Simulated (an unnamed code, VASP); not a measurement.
## Lu3F2 in VASP and in the unnamed code

File INCAR:

```
SYSTEM = Lu3F2
PREC = Accurate
ENCUT = 600
EDIFF = 1E-7
ISMEAR = 0
SIGMA = 0.1
LREAL = .FALSE.
LASPH = .TRUE.
NELM = 80
ALGO = Normal
ISIF = 3
LWAVE = .FALSE.
LCHARG = .FALSE.
GGA = PE
IBRION = 2
NSW = 90
EDIFFG = -0.04
```

The input KPOINTS:

```
regular mesh
0
G
  4 4 4
  0 0 0
```

POSCAR

```
Lu3F2
1.0
    4.5492359900      0.0000000000      0.0000000000
    0.0000000000      4.5492359900      0.0000000000
    0.0000000000      0.0000000000      4.5492359900
Lu F
3 2
Direct
    0.5000000000      0.0000000000      0.0000000000
    0.0000000000      0.5000000000      0.0000000000
    0.0000000000      0.0000000000      0.5000000000
    0.0000000000      0.0000000000      0.0000000000
    0.5000000000      0.5000000000      0.5000000000
```

Input for the unnamed code:

```yaml
crystal:
  lattice:
    - [4.54923599, 0.0, 0.0]
    - [0.0, 4.54923599, 0.0]
    - [0.0, 0.0, 4.54923599]
  atoms:
    - { symbol: Lu, position: [0.5, 0.0, 0.0] }
    - { symbol: Lu, position: [0.0, 0.5, 0.0] }
    - { symbol: Lu, position: [0.0, 0.0, 0.5] }
    - { symbol: F, position: [0.0, 0.0, 0.0] }
    - { symbol: F, position: [0.5, 0.5, 0.5] }
basis:
  ecutwfc: 420
kpoints:
  mp_grid: { grid: [4, 4, 4] }
hamiltonian:
  xc: pbe
scf:
  occupations: { method: gaussian, width: 0.1 }
  lower_state_search: "off"
output:
  forces: true
  stress: true
  eigenvalues: true
relax:
  adjacent_minimum: "off"
  f_tol: 0.04
  max_steps: 70
  cell: { stress_tol: 0.4 }
```

Alike in both runs: task relaxation of cell and atoms; functional PBE; k mesh 4 × 4 × 4; occupations gaussian, width 0.1 eV; no spin polarisation.

|  | VASP | unnamed code |
| --- | --- | --- |
| version | VASP 6.6.1 | unnamed code |
| potentials or method | VASP PAW PBE potentials, release 64 (Lu, F), cutoff 600 eV | scalar-relativistic, plane waves, PAW |
| valence electrons in the cell | 89 | 89 |

```tsv
	VASP	unnamed code	unnamed code less VASP
gap on the k mesh at the Fermi level, each at its own relaxed structure (eV)	none	none	-
relaxed volume (Å³/atom)	22.88	22.75	-0.128
relaxed length of the cell vector where the two differ most in proportion (Å)	4.854	4.845	-0.0091
```

A gap of «none» marks a metal or a gap that the smearing closes.

Neither program's run includes spin-orbit coupling. Noted on VASP's run: the volume moved by over 15 %.

Run times:

- unnamed code: 73 s of wall time on 1 thread of an Intel Xeon at 2.5 GHz (Skylake/Cascade Lake), started by `dft run input.yaml --threads 1 --pin off --max-ram 2560MiB --backend cpu --events-out ev --progress --plain --runs-dir out`.

Each time is that of a single run on a shared host, so it is rough. The unnamed code's time covers its whole relaxation, of 6 steps. The unnamed code was a development build. These times show the scale of the cost.
